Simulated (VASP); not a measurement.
Set up this calculation in VASP 6.6.1, as the native input.

```yaml
Task: single point
Functional: PBE
Potentials_or_basis: VASP PAW PBE potentials, release 64 (Mg, I)
Cutoff: 600 eV
k_mesh: 4 × 4 × 4
Occupations: gaussian, width 0.01 eV
Spin: no spin polarisation
Dipole_correction: no
Further_INCAR_settings: ALGO = Normal; EDIFF = 1e-06; NBANDS = 15
```

The structure of MgI2 lies in POSCAR:

```
MgI2
1.0
    4.1566377955      0.0000000000      0.0000000000
   -2.0783188977      3.5997539252      0.0000000000
    0.0000000000      0.0000000000      6.8756120274
Mg I
1 2
Direct
    0.0000000000      0.0000000000      0.0000000000
    0.3333333333      0.6666666667      0.2425739793
    0.6666666667      0.3333333333      0.7574260207
```

The input as run:

INCAR

```
ALGO = Normal
EDIFF = 1E-6
ENCUT = 600
GGA = PE
GGA_COMPAT = F
ISIF = 2
ISMEAR = 0
LASPH = T
LCHARG = F
LREAL = F
LWAVE = F
NBANDS = 15
NELM = 120
PREC = Accurate
SIGMA = 0.01
```

KPOINTS

```
k-points
0
Gamma
  4 4 4
```

Potentials or basis: VASP PAW PBE potentials, release 64 (Mg, I).

Run with:

```bash
$ cat potpaw_PBE.64/Mg/POTCAR potpaw_PBE.64/I/POTCAR > POTCAR
$ mpirun -np 1 vasp_std > vasp.out
```

Results of the run:

```json
{"Pressure": "1.2 GPa", "Largest force": "0.006 eV/Å", "Band gap on the k mesh": "3.51 eV (least direct gap 3.68 eV)"}
```

Caveat: the k points lie up to 0.44 Å⁻¹ apart; spin-orbit coupling is left out, which moves the levels of the heavy elements; this functional lacks dispersion, which binds layers or chains, so the pressure and a relaxed spacing across them are unreliable.

Run time: 21 s on 1 thread of Intel Xeon 8481C, on a shared host, peak memory 0.26 GiB.
